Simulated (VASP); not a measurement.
# ZrB2 (P6/mmm) in VASP: a series of runs

The runs below take ZrB2 through single point, relaxation of cell and atoms, with PBEsol.

Program: VASP 6.6.1. These are calculated values, not measurements. Logs are shortened: lines on timing, memory, paths and dates and some standing lists are left out, and cuts for length are marked.

## Step 1: The cell of the first run

The structure is hexagonal, space group P6/mmm (No. 191). The conventional cell has a = 3.155 Å, b = 3.155 Å, c = 3.507 Å, α = 90.00°, β = 90.00°, γ = 120.00°. Zr (site symmetry 6/mmm) has 12 B at 2.53 Å and 6 Zr at 3.15 Å within 3.3 Å. B (site symmetry -6m2) has 3 B at 1.82 Å within 2.4 Å.

## Step 2: Single point, PBEsol

The input, INCAR:

```
PREC = Accurate ; ENCUT = 500
EDIFF = 1E-6 ; ISMEAR = -1
SIGMA = 0.1 ; LREAL = F
LASPH = T ; NELM = 120
ALGO = Normal ; ISIF = 2
LWAVE = F ; LCHARG = T
GGA = PS ; LELF = T
LVHAR = T ; NBANDS = 16
GGA_COMPAT = F
```

The input, KPOINTS:

```
regular mesh
0
Gamma
  12 12 10
```

The input, POSCAR:

```
ZrB2
1.0
    3.1548182128      0.0000000000      0.0000000000
   -1.5774091064      2.7321527166      0.0000000000
    0.0000000000      0.0000000000      3.5073440057
Zr B
1 2
Direct
    0.0000000000      0.0000000000      0.0000000000
    0.3333333333      0.6666666667      0.5000000000
    0.6666666667      0.3333333333      0.5000000000
```

Potentials or basis: VASP PAW PBE potentials, release 64 (Zr_sv, B).

Run with:

```bash
cat potpaw_PBE.64/Zr_sv/POTCAR potpaw_PBE.64/B/POTCAR > POTCAR
mpirun -np 1 vasp_std > vasp.out
```

OUTCAR:

```text
PREC = Accurate
   ENCUT = 500
   EDIFF = 1E-6
   ISMEAR = -1
   LREAL = F
   LASPH = T
   NELM = 120
   ISIF = 2
   GGA = PS

 ion  position               nearest neighbor table
   1  0.000  0.000  0.000-   2 2.53   3 2.53   2 2.53   3 2.53   2 2.53   2 2.53   3 2.53   3 2.53
                             3 2.53   3 2.53   2 2.53   2 2.53
   2  0.333  0.667  0.500-   3 1.82   3 1.82   3 1.82   1 2.53   1 2.53   1 2.53   1 2.53   1 2.53
                             1 2.53
   3  0.667  0.333  0.500-   2 1.82   2 1.82   2 1.82   1 2.53   1 2.53   1 2.53   1 2.53   1 2.53
                             1 2.53

  LATTYP: Found a hexagonal cell.
 ALAT       =     3.1548182128
 C/A-ratio  =     1.1117420305

  Lattice vectors:

 A1 = (   3.1548182128,   0.0000000000,   0.0000000000)
 A2 = (  -1.5774091064,   2.7321527166,   0.0000000000)
 A3 = (   0.0000000000,   0.0000000000,   3.5073440057)

Analysis of symmetry for initial positions (statically):
=====================================================================
 Subroutine PRICEL returns:
 Original cell was already a primitive cell.

 Routine SETGRP: Setting up the symmetry group for a
 hexagonal supercell.

 Subroutine GETGRP returns: Found 24 space group operations
 (whereof 24 operations were pure point group operations)
 out of a pool of 24 trial point group operations.

The static configuration has the point symmetry D_6h.

Analysis of symmetry for dynamics (positions and initial velocities):
=====================================================================
 Subroutine PRICEL returns:
 Original cell was already a primitive cell.

 Routine SETGRP: Setting up the symmetry group for a
 hexagonal supercell.

 Subroutine GETGRP returns: Found 24 space group operations
 (whereof 24 operations were pure point group operations)
 out of a pool of 24 trial point group operations.

The dynamic configuration has the point symmetry D_6h.

 Subroutine INISYM returns: Found 24 space group operations
 (whereof 24 operations are pure point group operations),
 and found     1 'primitive' translations

----------------------------------------------------------------------------------------

                                     Primitive cell

  volume of cell :      30.2314

  direct lattice vectors                    reciprocal lattice vectors
     3.154818213  0.000000000  0.000000000     0.316975475  0.183005876  0.000000000
    -1.577409106  2.732152717  0.000000000     0.000000000  0.366011751  0.000000000
     0.000000000  0.000000000  3.507344006     0.000000000  0.000000000  0.285116030

  length of vectors
     3.154818213  3.154818213  3.507344006     0.366011751  0.366011751  0.285116030

  position of ions in fractional coordinates (direct lattice)
     0.000000000  0.000000000  0.000000000
     0.333333333  0.666666667  0.500000000
     0.666666667  0.333333333  0.500000000

  ion indices of the primitive-cell ions
   primitive index   ion index
                 1           1
                 2           2
                 3           3

----------------------------------------------------------------------------------------

 KPOINTS: regular mesh

Automatic generation of k-mesh.
 Grid dimensions read from file:
 generate k-points for:   12   12   10

 Generating k-lattice:

  Cartesian coordinates                     Fractional coordinates (reciprocal lattice)
     0.026414623  0.015250490  0.000000000     0.083333333  0.000000000  0.000000000
     0.000000000  0.030500979  0.000000000     0.000000000  0.083333333  0.000000000
     0.000000000  0.000000000  0.028511603     0.000000000  0.000000000  0.100000000

  Length of vectors
     0.030500979  0.030500979  0.028511603

  Shift w.r.t. Gamma in fractional coordinates (k-lattice)
     0.000000000  0.000000000  0.000000000

 Subroutine IBZKPT returns following result:
 ===========================================

 Found    114 irreducible k-points:

 Following reciprocal coordinates:
            Coordinates               Weight
  0.000000  0.000000  0.000000      1.000000
  0.083333 -0.000000  0.000000      6.000000
  0.166667 -0.000000  0.000000      6.000000
  0.250000 -0.000000  0.000000      6.000000
  0.333333 -0.000000  0.000000      6.000000
  0.416667 -0.000000  0.000000      6.000000
[... 16 lines left out ...]
  0.250000 -0.000000  0.100000     12.000000
  0.333333 -0.000000  0.100000     12.000000
 [... further k-points ...]
   k-points           NKPTS =    114   k-points in BZ     NKDIM =    114   number of bands    NBANDS=     16
   number of dos      NEDOS =    301   number of ions     NIONS =      3
   total plane-waves  NPLWV =  16128
   dimension x,y,z NGX =    24 NGY =   24 NGZ =   28
   dimension x,y,z NGXF=    48 NGYF=   48 NGZF=   56
   ions per type =               1   2
   NGX,Y,Z   is equivalent  to a cutoff of  12.65, 12.65, 13.27 a.u.
   NGXF,Y,Z  is equivalent  to a cutoff of  25.29, 25.29, 26.54 a.u.
 SYSTEM =  unknown system
   PREC   = accura    normal or accurate (medium, high low for compatibility)
   ISTART =      0    job   : 0-new  1-cont  2-samecut
   ICHARG =      2    charge: 1-file 2-atom 10-const
   ISPIN  =      1    spin polarized calculation?
   LNONCOLLINEAR =      F non collinear calculations
   LSORBIT =      F    spin-orbit coupling
   LASPH  =      T    aspherical Exc in radial PAW
   ENCUT  =  500.0 eV  36.75 Ry    6.06 a.u.   5.75  5.75  6.39*2*pi/ulx,y,z
   NELM   =    120;   NELMIN=  2; NELMDL= -5     # of ELM steps
   EDIFF  = 0.1E-05   stopping-criterion for ELM
   LREAL  =      F    real-space projection
   EDIFFG = 0.1E-04   stopping-criterion for IOM
   NSW    =      0    number of steps for IOM
   IBRION =     -1    ionic relax: 0-MD 1-quasi-New 2-CG
   NFREE  =      0    steps in history (QN), initial steepest desc. (CG)
   ISIF   =      2    stress and relaxation
   ISYM   =      2    0-nonsym 1-usesym 2-fastsym
   POTIM  = 0.5000    time-step for ionic-motion
   TEBEG  =    0.0;   TEEND  =   0.0 temperature during run
   PSTRESS=    0.0 pullay stress
   NELECT =      18.0000    total number of electrons
   NUPDOWN=      -1.0000    fix difference up-down
   EMIN   =  10.00;   EMAX   =-10.00  energy-range for DOS
   EFERMI =   0.00;   METHOD = LEGACY
   ISMEAR =    -1;   SIGMA  =   0.10  broadening in eV -4-tet -1-fermi 0-gaus
   EFERMI_NEDOS =   21; number of points for ismear=-14 and -15
   IALGO  =     38    algorithm
   IMIX   =      4    mixing-type and parameters
     AMIX     =   0.40;   BMIX     =  1.00
     AMIX_MAG =   1.60;   BMIX_MAG =  1.00
  volume/ion in A,a.u.               =      10.08        68.00
  Fermi-wavevector in a.u.,A,eV,Ry     =   1.377251  2.602627 25.807809  1.896820
  Thomas-Fermi vector in A             =   2.502421
   LORBIT       =      0    0 simple, 1 ext, 2 COOP (PROOUT), +10 PAW based schemes
   GGA     = PS    functional components
   LHFCALC =     F    Hartree Fock is set to
   AEXX    =    0.0000 exact exchange contribution
   IVDW    =     0    specifies the selected vdW correction
   LEPSILON=     F    determine dielectric tensor
   LRPA    =     F    only Hartree local field effects (RPA)
 non-spin polarized calculation
  energy-cutoff  :      500.00
  volume of cell :       30.23
 maximum number of plane-waves:       786
 NGX is ok and might be reduce to    24

 number of electron      18.0000000 magnetization

 Free energy of the ion-electron system (eV)
  ---------------------------------------------------
  ext. energy  EPLUGINS =         0.00000000
  ---------------------------------------------------
  free energy    TOTEN  =       -26.40772884 eV

  energy without entropy =      -26.39897495  energy(sigma->0) =      -26.40335189

 E-fermi :  10.6502     XC(G=0): -12.6174

 val. band max:       10.5531304198   @ k =   0.1667   0.1667   0.2000
 cond. band min:      10.6923291256   @ k =   0.0833  -0.0000   0.3000
 fundamental gap:      0.1391987058
 Fermi energy:        10.6502222121

 k-point     1 :       0.0000    0.0000    0.0000
  band No.  band energies     occupation
      1     -37.8317      2.00000
      2     -16.0664      2.00000
      3     -15.4817      2.00000
      4     -15.4817      2.00000
      5      -2.1566      2.00000
      6       7.9426      2.00000
[... 8 lines left out ...]
     15      15.8073      0.00000
     16      15.8073      0.00000

 k-point     2 :       0.0833   -0.0000    0.0000
  band No.  band energies     occupation
      1     -37.8234      2.00000
      2     -16.0541      2.00000
      3     -15.5541      2.00000
      4     -15.4973      2.00000
      5      -2.0147      2.00000
      6       7.5387      2.00000
[... 8 lines left out ...]
     15      16.4069      0.00000
     16      16.7538      0.00000

 k-point     3 :       0.1667   -0.0000    0.0000
  band No.  band energies     occupation
      1     -37.8006      2.00000
      2     -16.0203      2.00000
      3     -15.7474      2.00000
      4     -15.5397      2.00000
      5      -1.6064      2.00000
      6       6.5813      2.00000
[... 8 lines left out ...]
     15      17.5103      0.00000
     16      17.6597      0.00000

 k-point     4 :       0.2500   -0.0000    0.0000
  band No.  band energies     occupation
      1     -37.7693      2.00000
      2     -16.0017      2.00000
      3     -15.9736      2.00000
      4     -15.5970      2.00000
      5      -0.9737      2.00000
      6       5.4201      2.00000
[... 8 lines left out ...]
     15      17.9044      0.00000
     16      19.5484      0.00000
[... 324 lines left out ...]
 k-point    22 :       0.1667   -0.0000    0.1000
  band No.  band energies     occupation
      1     -37.7986      2.00000
      2     -16.0587      2.00000
      3     -15.7431      2.00000
      4     -15.5367      2.00000
      5      -1.4724      2.00000
      6       6.5711      2.00000
[... 8 lines left out ...]
     15      17.5603      0.00000
     16      18.2011      0.00000

 k-point    23 :       0.2500   -0.0000    0.1000
  band No.  band energies     occupation
      1     -37.7673      2.00000
      2     -16.0165      2.00000
      3     -15.9900      2.00000
      4     -15.5936      2.00000
      5      -0.8649      2.00000
      6       5.3679      2.00000
[... 8 lines left out ...]
     15      18.0371      0.00000
     16      19.6439      0.00000

 k-point    24 :       0.3333   -0.0000    0.1000
  band No.  band energies     occupation
      1     -37.7358      2.00000
      2     -16.2404      2.00000
      3     -15.9603      2.00000
      4     -15.6497      2.00000
      5      -0.0879      2.00000
      6       4.1426      2.00000
[... 8 lines left out ...]
     15      18.5507      0.00000
     16      21.3255      0.00000

 [... further k-points ...]

------------------------ aborting loop because EDIFF is reached ----------------------------------------

  FORCE on cell =-STRESS in cart. coord.  units (eV):
  Direction    XX          YY          ZZ          XY          YZ          ZX
  --------------------------------------------------------------------------------------
  -------------------------------------------------------------------------------------
  Total        0.0644962      0.0644962      0.0644154      0.0000000     -0.0000000      0.0000000
  in kB        3.4181192      3.4181192      3.4138340      0.0000000     -0.0000000      0.0000000
  external PRESSURE =       3.4166908 kB  Pullay stress =       0.0000000 kB

 VOLUME and BASIS-vectors are now :
 -----------------------------------------------------------------------------
  energy-cutoff  :      500.00
  volume of cell :       30.23
      direct lattice vectors                 reciprocal lattice vectors
     3.154818213  0.000000000  0.000000000     0.316975475  0.183005876  0.000000000
    -1.577409106  2.732152717  0.000000000     0.000000000  0.366011751  0.000000000
     0.000000000  0.000000000  3.507344006     0.000000000  0.000000000  0.285116030

 POSITION                                       TOTAL-FORCE (eV/Angst)
 -----------------------------------------------------------------------------------
      0.00000      0.00000      0.00000         0.000000      0.000000     -0.000000
     -0.00000      1.82144      1.75367         0.000000     -0.000000      0.000000
      1.57741      0.91072      1.75367        -0.000000     -0.000000     -0.000000
 -----------------------------------------------------------------------------------
    total drift:                               -0.000000      0.000000     -0.000000

  FREE ENERGIE OF THE ION-ELECTRON SYSTEM (eV)
  ---------------------------------------------------
  free  energy   TOTEN  =       -26.4077288361 eV

  energy  without entropy=      -26.3989749458  energy(sigma->0) =      -26.40335189
```

Wall time 29 s (1 thread of Intel Xeon 8481C, shared host); peak memory 0.18 GiB.

Results:

```
Free energy            : -26.4077 eV
Pressure               : 0.3 GPa
Band gap on the k mesh : zero (bands 9 and 10 overlap by 1.14 eV)
```

Caveat: the PAW data sets were made with another functional, which shifts forces and pressure a little.

## Step 3: Single point, PBEsol

The input, INCAR:

```
SYSTEM = ZrB2
  PREC = Accurate
  ENCUT = 500
  EDIFF = 1E-6
  ISMEAR = -1
  SIGMA = 0.1
  LREAL = .FALSE.
  LASPH = .TRUE.
  NELM = 120
  ALGO = Normal
  ISIF = 2
  LWAVE = .FALSE.
  LCHARG = .FALSE.
  GGA = PS
  NBANDS = 16
  GGA_COMPAT = .FALSE.
```

The input, KPOINTS:

```
regular mesh
0
G
  12 12 10
  0 0 0
```

POSCAR is that of step 2.

Potentials or basis: VASP PAW PBE potentials, release 64 (Zr_sv, B).

Run with:

```bash
cat potpaw_PBE.64/Zr_sv/POTCAR potpaw_PBE.64/B/POTCAR > POTCAR
mpirun -np 1 vasp_std > vasp.out
```

Run time: 53 s. Hardware: 1 thread of Intel Xeon (Emerald Rapids), shared host; peak memory 0.18 GiB.

Results (log left out):

- Free energy: -26.4077 eV
- Pressure: 0.3 GPa
- Band gap on the k mesh: zero (bands 9 and 10 overlap by 1.14 eV)

Levels at points of the mesh, in eV from the Fermi level:
```tsv
k point	band 6	band 7	band 8	band 9	band 10	band 11	band 12	band 13
(0.00, 0.00, 0.00)	-2.71	-2.71	-2.69	-2.33	3.43	3.43	4.27	4.27
(0.50, 0.00, 0.00)	-8.49	-3.98	-3.09	-2.80	2.26	2.31	5.00	5.10
(0.00, 0.00, 0.50)	-7.05	-0.99	-0.99	0.26	0.26	0.74	0.74	1.87
(0.50, 0.00, 0.50)	-7.00	-4.71	-4.23	-1.98	3.81	4.13	5.40	6.43
```

Caveat: the PAW data sets were made with another functional, which shifts forces and pressure a little.

## Step 4: Relaxation of cell and atoms, PBEsol

This run uses another cell than the first one, of 10.25 Å³/atom.

The input, INCAR:

```
ALGO = Normal
EDIFF = 1E-7
EDIFFG = -0.002
ENCUT = 500
GGA = PS
GGA_COMPAT = F
IBRION = 2
ISIF = 3
ISMEAR = -1
LASPH = T
LCHARG = F
LREAL = F
LWAVE = F
NELM = 120
NELMIN = 4
NSW = 100
PREC = Accurate
SIGMA = 0.1
```

The input, KPOINTS:

```
k-points
0
Gamma
  12 12 10
```

The input, POSCAR:

```
ZrB2
1.0
    3.1700000000      0.0000000000      0.0000000000
   -1.5850000000      2.7453005300      0.0000000000
    0.0000000000      0.0000000000      3.5330000000
Zr B
1 2
Direct
    0.0000000000      0.0000000000      0.0000000000
    0.3333333333      0.6666666667      0.5000000000
    0.6666666667      0.3333333333      0.5000000000
```

Run with:

```bash
cat potpaw_PBE.64/Zr_sv/POTCAR potpaw_PBE.64/B/POTCAR > POTCAR
mpirun -np 1 vasp_std > vasp.out
```

It took 2.1 min on 1 thread of Intel Xeon 8481C, shared host; peak memory 0.18 GiB.

It converged, with:

- Free energy: -26.4081 eV
- Relaxed volume: 10.09 Å³/atom
- Relaxed cell: a = 3.156 Å, b = 3.156 Å, c = 3.509 Å, α = 90.00°, β = 90.00°, γ = 120.00°
- Space group after relaxing (to 0.1 Å): P6/mmm (No. 191)
- Energy gained by relaxing: 1.9 meV/atom
- Ionic steps: 8
- Pressure after relaxing: 0.0 GPa
- Band gap on the k mesh: zero (bands 9 and 10 overlap by 1.14 eV)

Step by step:
```csv
step,energy change (eV),largest force (eV/Å),pressure (GPa),volume (Å³)
1,0.0000,0.0000,-3.74,30.75
2,0.0032,0.0000,5.01,29.69
3,-0.0056,0.0000,0.01,30.27
4,-0.0056,0.0000,0.08,30.26
5,-0.0057,0.0000,0.07,30.26
6,-0.0057,0.0000,0.07,30.26
7,-0.0057,0.0000,-0.07,30.28
8,-0.0057,0.0000,0.00,30.27
```

Final structure:
```yaml
crystal:
  lattice:
    - [3.15613, 0.00000, 0.00000]
    - [-1.57807, 2.73329, 0.00000]
    - [0.00000, 0.00000, 3.50900]
  atoms:
    - { symbol: Zr, position: [0.00000, 0.00000, 0.00000] }
    - { symbol: B, position: [0.33333, 0.66667, 0.50000] }
    - { symbol: B, position: [0.66667, 0.33333, 0.50000] }
```

Levels at points of the mesh, in eV from the Fermi level:
| k point | band 5 | band 6 | band 7 | band 8 | band 9 | band 10 | band 11 | band 12 | band 13 |
| --- | --- | --- | --- | --- | --- | --- | --- | --- | --- |
| (0.00, 0.00, 0.00) | -12.80 | -2.70 | -2.70 | -2.69 | -2.33 | 3.43 | 3.43 | 4.26 | 4.26 |
| (0.50, 0.00, 0.00) | -9.06 | -8.49 | -3.97 | -3.09 | -2.79 | 2.26 | 2.31 | 4.99 | 5.09 |
| (0.00, 0.00, 0.50) | -10.67 | -7.05 | -0.99 | -0.99 | 0.26 | 0.26 | 0.74 | 0.74 | 1.86 |
| (0.50, 0.00, 0.50) | -10.00 | -7.00 | -4.71 | -4.23 | -1.99 | 3.81 | 4.13 | 5.39 | 6.41 |

Caveat: the PAW data sets were made with another functional, which shifts forces and pressure a little.

The gap in the log of VASP goes by the Fermi energy; the results here count the filled bands.